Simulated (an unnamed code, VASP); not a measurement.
HfO2 in VASP and in the unnamed code

```
CELL_PARAMETERS angstrom
5.09418 0.00000 0.00000
0.00000 5.15064 0.00000
-0.87617 0.00000 5.20295
ATOMIC_POSITIONS crystal
Hf 0.27614 0.45806 0.70791
Hf 0.72386 0.95806 0.79209
Hf 0.72386 0.54194 0.29209
Hf 0.27614 0.04194 0.20791
O 0.44800 0.74253 0.97858
O 0.55200 0.24253 0.52142
O 0.55200 0.25747 0.02142
O 0.44800 0.75747 0.47858
O 0.06836 0.33076 0.34625
O 0.93164 0.83076 0.15375
O 0.93164 0.66924 0.65375
O 0.06836 0.16924 0.84625
```

Alike in both runs: task relaxation of cell and atoms; functional PBE; k mesh 4 × 4 × 4; occupations gaussian, width 0.1 eV; no spin polarisation.

```csv
,VASP,unnamed code
version,VASP 6.6.1,unnamed code
potentials or method,"VASP PAW PBE potentials, release 64 (Hf_pv, O)","scalar-relativistic, plane waves, PAW"
plane-wave cutoff (eV),600,420
valence electrons in the cell,88,152
```

VASP gave:

- gap on the k mesh at the Fermi level, each at its own relaxed structure (eV): 4.03
- relaxed volume (Å³/atom): 11.64
- relaxed length of the cell vector where the two differ most in proportion (Å): 5.317

Task: Estimate the unnamed code's values.

Result: gap on the k mesh at the Fermi level, each at its own relaxed structure (eV): 4.03; relaxed volume (Å³/atom): 11.81; relaxed length of the cell vector where the two differ most in proportion (Å): 5.343.

VASP's potentials hold 88 valence electrons a cell and the unnamed code's 152, so a difference there can come from the potentials and not from the codes.

Spin-orbit coupling is off throughout.

Cost of the runs:

|  | VASP | unnamed code |
| --- | --- | --- |
| wall time | not given | 72 s |
| run on | 1 core | 8 threads |
| processor | Intel Xeon 8259CL | Intel Xeon at 2.5 GHz (Skylake/Cascade Lake) |
| launch command | `mpirun -np 1 vasp_std > vasp.out` | `dft run input.yaml --threads 8 --pin off --max-ram 16384MiB --backend cpu --events-out ev --progress --plain --runs-dir out` |

Each run was timed once on a host shared with other jobs, which can slow it. The unnamed code's time covers its whole relaxation, of 7 steps. The unnamed code was a development build.
